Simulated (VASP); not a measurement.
A run of VASP 6.6.1 is set up as follows.

INCAR

```
PREC = Accurate
ENCUT = 520
EDIFF = 1E-6
ISMEAR = 0
SIGMA = 0.1
LREAL = F
LASPH = T
NELM = 100
ALGO = Normal
ISIF = 2
LWAVE = F
LCHARG = F
GGA = PS
NBANDS = 23
```

File KPOINTS:

```
regular mesh
0
Gamma
  16 16 12
```

The input POSCAR:

```
HfN
1.0
    2.3521569709      2.3521569709      0.0000000000
   -2.3521569709      2.3521569709      0.0000000000
    0.0000000000      0.0000000000      4.4368259138
Hf N
2 2
Direct
    0.0000000000      0.0000000000      0.0000000000
    0.5000000000      0.5000000000      0.5000000000
    0.5000000000      0.5000000000      0.0000000000
    0.0000000000      0.0000000000      0.5000000000
```

Potentials or basis: VASP PAW PBE potentials, release 64 (Hf_pv, N).

Command:

```bash
$ cat potpaw_PBE.64/Hf_pv/POTCAR potpaw_PBE.64/N/POTCAR > POTCAR
$ mpirun -np 1 vasp_std > vasp.out
```

(1) Predict the pressure.

(2) What does it give for the band gap on the k mesh?

Answers

(1) -17.9 GPa.

(2) zero (bands 15 and 16 overlap by 6.34 eV).

Caveat: the cell differs from its parent crystal (biaxial strain in the a-b plane: +4.5 %, then relaxed in part); the stress differs along the axes, from -26 to -2 GPa; the PAW data sets were made with another functional, which shifts forces and pressure a little; spin-orbit coupling is left out, which moves the levels of the heavy elements.

Time and hardware: the PBEsol single point behind this (4 atoms in its input) took 2 min on one MPI rank of Intel Xeon 6975P-C (Granite Rapids). The host was shared, so the time is rough.
